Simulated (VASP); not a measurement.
The system is SnO.

```
Sn O
1.0
     3.83895    0.00000    0.00000
     0.00000    3.83895    0.00000
     0.00000    0.00000    4.91928
Sn O
2 2
Direct
  0.50000 0.00000 0.76463
  0.00000 0.50000 0.23537
  0.00000 0.00000 0.00000
  0.50000 0.50000 0.00000
```

Program: VASP 6.6.1. Alike in all runs: task single point; no spin polarisation; cell as given; k mesh 7 × 7 × 6; smearing fermi-dirac 0.05 eV.

Task: Order these runs on this cell by their pressure, lowest first.
A. level revPBE+D3(BJ); potentials or basis VASP PAW PBE potentials, release 64 (Sn_d, O); cutoff (eV) 520
B. level revPBE; potentials or basis VASP PAW PBE potentials, release 64 (Sn_d, O_h); cutoff (eV) 1340
C. level b88 exchange, pbe correlation; potentials or basis VASP PAW PBE potentials, release 64 (Sn_d, O_h); cutoff (eV) 1340

Result: A (0.0 GPa), C (1.6 GPa), B (3.7 GPa).

Caveats: the PAW data sets were made with another functional, which shifts forces and pressure a little; the cell stands under pressure (at least some runs).

Time and hardware: 3 timed runs behind this (inputs of 4 atoms) took 40 s to 5.3 min of wall time each, on one MPI rank of various Intel Xeon processors. For example: revPBE+D3(BJ) single point, 40 s; revPBE single point, 5.3 min. This isn't a like-for-like benchmark. The hosts were shared with other jobs.
